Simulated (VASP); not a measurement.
## Na16H (a cell with a defect): single point with PBE

System: Na16H (a cell with a defect).

```
CELL_PARAMETERS angstrom
8.46000 0.00000 0.00000
0.00000 8.46000 0.00000
0.00000 0.00000 8.46000
ATOMIC_POSITIONS crystal
Na 0.99037 0.00006 0.97673
Na 0.49960 0.99981 0.00529
Na 0.00092 0.49986 0.99396
Na 0.99483 0.99995 0.52595
Na 0.23812 0.24576 0.24808
Na 0.50549 0.49986 0.01620
Na 0.49365 0.99977 0.49671
Na 0.75858 0.24354 0.25295
Na 0.00613 0.49985 0.50774
Na 0.23807 0.75399 0.24803
Na 0.26757 0.25498 0.75422
Na 0.50028 0.49989 0.48553
Na 0.75860 0.75615 0.25288
Na 0.74451 0.24990 0.74865
Na 0.26750 0.74476 0.75424
Na 0.74418 0.74949 0.74859
H 0.84280 0.99980 0.74998
```

- Program: VASP 6.6.1
- Task: single point
- Functional: PBE
- Potentials or basis: VASP PAW PBE potentials, release 64 (Na_pv, H)
- Cutoff: 520 eV
- k mesh: 2 × 2 × 2
- Occupations: gaussian, width 0.15 eV
- Spin: no spin polarisation
- Dipole correction: no
- Further INCAR settings: LREAL = Auto; ALGO = Normal; EDIFF = 1e-06; NBANDS = 70

| Quantity | Value |
| --- | --- |
| Pressure | -0.1 GPa |
| Largest force | 0.011 eV/Å |
| Band gap on the k mesh | zero (an odd number of electrons rules out a gap without spin polarisation) |

Forces on the atoms (eV/Å):
```
Na   0.006 -0.002  0.003
Na  -0.006  0.000  0.002
Na  -0.002  0.000 -0.002
Na   0.006 -0.001 -0.006
Na  -0.002  0.005  0.003
Na   0.000  0.000 -0.001
Na  -0.003  0.000 -0.004
Na  -0.002  0.000  0.000
Na  -0.005  0.000  0.002
Na  -0.002 -0.005  0.003
Na   0.000  0.002 -0.003
Na   0.004  0.000  0.001
Na  -0.001  0.001  0.000
Na  -0.004  0.004  0.001
Na   0.000 -0.002 -0.003
Na  -0.001  0.000  0.001
H    0.011 -0.002  0.002
```

Levels at points of the mesh, in eV from the Fermi level:
```tsv
k point	band 53	band 54	band 55	band 56	band 57	band 58	band 59	band 60
(0.00, 0.00, 0.00)	-0.99	-0.99	-0.96	-0.16	0.86	0.87	0.87	0.88
(0.50, 0.00, 0.00)	-0.47	-0.47	-0.47	-0.47	-0.46	-0.44	0.50	1.35
(0.00, 0.50, 0.00)	-0.48	-0.47	-0.47	-0.46	-0.46	-0.44	0.55	1.35
(0.00, 0.00, 0.50)	-0.48	-0.48	-0.46	-0.46	-0.45	-0.44	0.51	1.34
(0.50, 0.50, 0.00)	-1.21	0.03	0.04	0.04	0.05	0.05	0.05	0.05
(0.00, 0.50, 0.50)	-1.23	0.03	0.04	0.05	0.05	0.05	0.06	0.06
(0.50, 0.00, 0.50)	-1.21	0.03	0.03	0.03	0.04	0.05	0.06	0.07
(0.50, 0.50, 0.50)	-1.51	-1.50	-1.50	-1.48	0.15	2.29	2.29	2.30
```

Wall time 5.8 min on 1 thread of Intel(R) Xeon(R) Platinum 8488C (Sapphire Rapids), with other jobs on the host, peak memory 0.63 GiB.

Caveat: the k points lie up to 0.37 Å⁻¹ apart, too coarse for converged energies and pressures of a metal.
